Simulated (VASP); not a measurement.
La2CdNiO5: single point with PBE

Crystal: La2CdNiO5.

```
CELL_PARAMETERS angstrom
0.00000 5.82022 0.00000
3.75685 0.00000 0.00000
1.87842 2.91011 -5.71474
ATOMIC_POSITIONS crystal
Cd 0.00000 0.00000 0.00000
La 0.70230 0.20230 0.59540
La 0.29770 0.79770 0.40460
Ni 0.50000 0.50000 0.00000
O 0.11200 0.35600 0.28800
O 0.60000 0.35600 0.28800
O 0.88800 0.64400 0.71200
O 0.40000 0.64400 0.71200
O 0.50000 0.00000 0.00000
```

| Item | Value |
| --- | --- |
| Program | VASP 6.6.1 |
| Task | single point |
| Functional | PBE |
| Potentials or basis | VASP PAW PBE potentials, release 64 (Cd, La, Ni, O) |
| Cutoff | 520 eV |
| k mesh | 5 × 5 × 5 |
| Occupations | fermi-dirac, width 0.064 eV |
| Spin | no spin polarisation |

```
Pressure               : 11.0 GPa
Largest force          : 1.135 eV/Å
Band gap on the k mesh : zero (bands 37 and 38 overlap by 1.00 eV)
```

Forces on the atoms (eV/Å):
```
Cd   0.000  0.000  0.000
La   0.000  0.000  0.363
La   0.000  0.000 -0.363
Ni   0.000  0.000  0.000
O    0.000  0.255  1.106
O    0.000 -0.255  1.106
O    0.000 -0.255 -1.106
O    0.000  0.255 -1.106
O    0.000  0.000  0.000
```

Stress tensor (GPa, compression positive):
```
10.59  0.00  0.00
 0.00 11.09  0.00
 0.00  0.00 11.41
```

Levels at points of the mesh, in eV from the Fermi level:
| k point | band 34 | band 35 | band 36 | band 37 | band 38 | band 39 | band 40 | band 41 |
| --- | --- | --- | --- | --- | --- | --- | --- | --- |
| (0.00, 0.00, 0.00) | -1.75 | -1.71 | -1.41 | -1.05 | -0.87 | -0.31 | 2.68 | 4.01 |

Run time: 5.8 min on 1 thread of Intel(R) Xeon(R) Platinum 8488C (Sapphire Rapids), on a shared host, peak memory 0.36 GiB.

Caveat: the cell stands under pressure; spin-orbit coupling is left out, which moves the levels of the heavy elements; the run has no spin polarisation; semilocal functionals often make such compounds metallic where correlation or magnetic order opens a gap, which also shifts bond lengths; forces of over 1 eV/Å act on the atoms, so gaps and moduli don't describe the material at rest. With open d or f shells a metallic result of PBE can be an artefact of self-interaction; +U or a hybrid may open a gap.
